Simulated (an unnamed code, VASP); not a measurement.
**AlGaN2: VASP beside the unnamed code**

File POSCAR:

```
AlGaN2
1.0
    3.2012969537      0.0000000000      0.0000000000
    0.0000000000      3.2012969537      0.0000000000
    0.0000000000      0.0000000000      4.3238891870
Al Ga N
1 1 2
Direct
    0.5000000000      0.5000000000      0.5000000000
    0.0000000000      0.0000000000      0.0000000000
    0.5000000000      0.0000000000      0.7384412897
    0.0000000000      0.5000000000      0.2615587103
```

The input INCAR.step1:

```
SYSTEM = AlGaN2
  ALGO = Normal
  EDIFF = 1E-5
  ENCUT = 1460
  GGA = PE
  GGA_COMPAT = .False.
  ISMEAR = 0
  LASPH = .True.
  LCHARG = .False.
  LREAL = .False.
  LWAVE = .True.
  NBANDS = 21
  NELM = 120
  PREC = Accurate
  SIGMA = 0.02
```

File INCAR.step2:

```
SYSTEM = AlGaN2
  ALGO = Normal
  EDIFF = 1E-6
  ENCUT = 1460
  GGA_COMPAT = .False.
  ISIF = 2
  ISMEAR = 0
  ISTART = 1
  LASPH = .True.
  LCHARG = .False.
  LMIXTAU = .True.
  LREAL = .False.
  LWAVE = .False.
  METAGGA = R2SCAN
  NBANDS = 21
  NELM = 120
  PREC = Accurate
  SIGMA = 0.02
```

The input KPOINTS:

```
k-points
0
Gamma
  8 8 6
  0 0 0
```

Input for the unnamed code:

```yaml
crystal:
  lattice:
    - [3.2012969537, 0.0, 0.0]
    - [0.0, 3.2012969537, 0.0]
    - [0.0, 0.0, 4.323889187]
  atoms:
    - { symbol: Al, position: [0.5, 0.5, 0.5] }
    - { symbol: Ga, position: [0.0, 0.0, 0.0] }
    - { symbol: "N", position: [0.5, 0.0, 0.7384412897] }
    - { symbol: "N", position: [0.0, 0.5, 0.2615587103] }
basis:
  ecutwfc: 500
kpoints:
  mp_grid: { grid: [8, 8, 6] }
  band_path: { path: [VBM, CBM], npoints: 2 }
hamiltonian:
  xc: r2scan
scf:
  occupations: { method: gaussian, width: 0.02 }
output:
  forces: true
  stress: true
  eigenvalues: true
checkpoint:
  read: start.run
  write: ck
  compress: false
  write_wavefunctions: false
  write_every: 100000
```

Alike in both runs: task single point; functional r2SCAN; k mesh 8 × 8 × 6; occupations gaussian, width 0.02 eV; no spin polarisation.

|  | VASP | unnamed code |
| --- | --- | --- |
| version | VASP 6.6.1 | unnamed code |
| potentials or method | VASP PAW PBE potentials, release 64 (Al, Ga_d, N_h) | scalar-relativistic, plane waves, PAW |
| plane-wave cutoff (eV) | 1460 | 500 |
| valence electrons in the cell | 26 | 26 |

```csv
,VASP,unnamed code,unnamed code less VASP
gap on the k mesh at the Fermi level (eV),3.29,3.28,-0.007
least direct gap on the mesh (eV),3.29,3.28,-0.007
pressure (GPa),-3.3,-3.5,-0.23
"traceless stress, the component that is largest in VASP (GPa)",3.58,3.54,-0.037
rms of the force components (eV/Å),0.035,0.000,-0.0345
```

VASP's potentials were made for PBE, not for r2SCAN. Atom by atom the forces differ by 0.035 eV/Å (rms over components).

Run times:

- unnamed code: 37 s of wall time on 1 thread of an Intel Xeon at 2.5 GHz (Skylake/Cascade Lake), started by `dft run input.yaml --threads 1 --pin off --max-ram 2560MiB --backend cpu --events-out ev --progress --plain --runs-dir out`.

Each run was timed once on a shared host, so it is rough. A run may also have computed things that aren't shown. The unnamed code was a development build. These times show the scale of the cost.
